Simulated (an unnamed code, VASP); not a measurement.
**NiSO in VASP and in the unnamed code**

```xyz
3
Lattice="3.4144 0.0000 0.0000 -1.7072 2.9570 0.0000 0.0000 0.0000 29.0966" Properties=species:S:1:pos:R:3 pbc="T T T"
Ni    0.0000    1.9713    9.0024
O     1.7072    0.9857    9.8456
S     1.7072    0.9857    8.1520
```

Alike in both runs: task single point; functional r2SCAN; k mesh 12 × 12 × 1; no spin polarisation.

|  | VASP | unnamed code |
| --- | --- | --- |
| version | VASP 6.6.1 | unnamed code |
| potentials or method | VASP PAW PBE potentials, release 64 (Ni, O, S) | plane waves, PAW |
| plane-wave cutoff (eV) | 520 | 500 |
| occupations | gaussian, width 0.01 eV | fixed |
| valence electrons in the cell | 22 | 30 |

The unnamed code gave:

| Property | Result |
| --- | --- |
| gap on the k mesh at the Fermi level (eV) | 0.30 |
| rms of the force components (eV/Å) | 0.001 |

Which values does VASP return?

gap on the k mesh at the Fermi level (eV): 0.29; rms of the force components (eV/Å): 0.010.

VASP's potentials were made for PBE, not for r2SCAN. Atom by atom the forces differ by 0.009 eV/Å (rms over components). VASP's potentials hold 22 valence electrons a cell and the unnamed code's 30, so a difference there can come from the potentials and not from the codes.

Run times:

- unnamed code: 7.2 s of wall time on 4 threads of an Intel Xeon Platinum 8488C (Sapphire Rapids), started by `dft run input.yaml --threads 4 --pin off --max-ram 5529MiB --backend cpu --events-out ev --progress --plain --runs-dir out`.

Each time is that of a single run on a shared host, so it is rough. A run may also have computed things that aren't shown. The unnamed code was a development build. These times show the scale of the cost.
